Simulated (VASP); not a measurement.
Runs of VASP 6.6.1 on EuFe. The structure is that of space group Pm-3m (No. 221), or close to it. The cells are those of the table. 

| spin | cell | gap on the mesh (eV) | pressure (GPa) | moment (μB) |
| --- | --- | --- | --- | --- |
| collinear, ferrimagnetic start | a = 3.420 Å, 2 atoms | none | (c) | 4.73 |
| collinear, ferrimagnetic start | a = 3.442 Å, 2 atoms | none | -1.9 | 4.70 |
| collinear, ferromagnetic start | a = 3.647 Å, 2 atoms | none | -6.0 | 9.37 |
| collinear, ferrimagnetic start | a = 3.397 Å, 2 atoms | none | 0.0 | 4.74 |
| collinear, ferrimagnetic start | a = 3.352 Å, 2 atoms | none | (b) | 4.75 |
| collinear, ferrimagnetic start | a = 3.375 Å, 2 atoms | none | (a) | 4.75 |
| collinear, ferrimagnetic start | a = 3.398 Å, angles 90.0, 90.0, 91.1°, 2 atoms | none | 0.1 | 4.74 |

Alike in all rows: task single point; level PBEsol; potentials or basis VASP PAW PBE potentials, release 64 (Eu, Fe); k mesh 8 × 8 × 8; cutoff (eV) 520; smearing gaussian 0.05 eV.

Estimate the missing entries.

(a) 1.2; (b) 2.6; (c) -1.1.

Caveats: the PAW data sets were made with another functional, which shifts forces and pressure a little; spin-orbit coupling is left out, which moves the levels of the heavy elements; without U or exact exchange the f levels are misplaced, which can close gaps and shift moments and volumes.

A k mesh can miss the band edges, and the runs leave out spin-orbit coupling on Eu.

A gap of «none» marks levels without a gap at the run's occupations.

Cost: 7 timed runs behind this (PBEsol single point; inputs of 2 atoms) needed 3 to 18 min of wall time each (median 3.9 min), on one MPI rank of virtual AMD Turin. Launch command: `mpirun -np 1 vasp_std > vasp.out`. The hosts were shared with other jobs, which can slow a run.
